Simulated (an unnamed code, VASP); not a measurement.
# H6C2S in VASP and in the unnamed code

The input INCAR:

```
PREC = Accurate
ENCUT = 520
EDIFF = 1E-6
ISMEAR = 0
SIGMA = 0.1
LREAL = False
LASPH = True
NELM = 80
ALGO = Normal
ISIF = 2
LWAVE = False
LCHARG = False
LDIPOL = True
IDIPOL = 3
DIPOL = 0.5 0.5 0.651
GGA = PE
IVDW = 12
NBANDS = 20
```

The input KPOINTS:

```
Automatic mesh
0
Gamma
  3 3 1
```

Contents of POSCAR:

```
H6C2S
1.0
    6.5698933887      0.0000000000      0.0000000000
    0.0000000000      6.5698933887      0.0000000000
    0.0000000000      0.0000000000     24.7434200415
C S H
2 1 6
Direct
    0.7387670524     -0.0564082145      0.6497434813
    0.4363144666      0.2298139330      0.6511853971
    0.4766637148     -0.0287142893      0.6254522323
    0.7418970800     -0.0452825027      0.6940407750
    0.7913336472     -0.2060699544      0.6361393685
    0.8334660055      0.0634984958      0.6313133814
    0.4497735992      0.2303989888      0.6954451016
    0.2833294735      0.2751194838      0.6384208491
    0.5496220317      0.3323650015      0.6328174187
```

Input for the unnamed code:

```yaml
crystal:
  lattice:
    - [6.5698933887, 0.0, 0.0]
    - [0.0, 6.5698933887, 0.0]
    - [0.0, 0.0, 24.7434200415]
  atoms:
    - { symbol: C, position: [0.7387670524, -0.0564082145, 0.6497434813] }
    - { symbol: S, position: [0.4766637148, -0.0287142893, 0.6254522323] }
    - { symbol: C, position: [0.4363144666, 0.229813933, 0.6511853971] }
    - { symbol: H, position: [0.74189708, -0.0452825027, 0.694040775] }
    - { symbol: H, position: [0.7913336472, -0.2060699544, 0.6361393685] }
    - { symbol: H, position: [0.8334660055, 0.0634984958, 0.6313133814] }
    - { symbol: H, position: [0.4497735992, 0.2303989888, 0.6954451016] }
    - { symbol: H, position: [0.2833294735, 0.2751194838, 0.6384208491] }
    - { symbol: H, position: [0.5496220317, 0.3323650015, 0.6328174187] }
basis:
  ecutwfc: 420
kpoints:
  mp_grid: { grid: [3, 3, 1] }
hamiltonian:
  xc: pbe
  dispersion: d3bj
scf:
  occupations: { method: gaussian, width: 0.1 }
output:
  forces: true
  eigenvalues: true
  write_density: true
  volumetric_format: npy
efield:
  axis: 3
  dipole_correction: true
  ramp_width: 0.04
```

Alike in both runs: task single point; functional PBE; dispersion D3(BJ); k mesh 3 × 3 × 1; occupations gaussian, width 0.1 eV; no spin polarisation.

|  | VASP | unnamed code |
| --- | --- | --- |
| version | VASP 6.6.1 | unnamed code |
| potentials or method | VASP PAW PBE potentials, release 64 (C, S, H) | scalar-relativistic, plane waves, PAW |
| plane-wave cutoff (eV) | 520 | 420 |
| valence electrons in the cell | 20 | 20 |

```csv
,VASP,unnamed code,unnamed code less VASP
gap on the k mesh at the Fermi level (eV),3.93,3.92,-0.018
rms of the force components (eV/Å),0.214,0.191,-0.0225
```

Run times:

|  | VASP | unnamed code |
| --- | --- | --- |
| wall time | not given | 3.2 s |
| run on | 1 core | 4 threads |
| processor | Intel Xeon 6975P-C (Granite Rapids) | Intel Xeon Platinum 8488C (Sapphire Rapids) |
| launch command | `mpirun -np 1 vasp_std > vasp.out` | `dft run input.yaml --threads 4 --pin off --max-ram 10240MiB --backend cpu --events-out ev --progress --plain --runs-dir out` |

Each time is that of a single run on a shared host, so it is rough. A time includes anything else that the run computed. The unnamed code was a development build. These times show the scale of the cost.
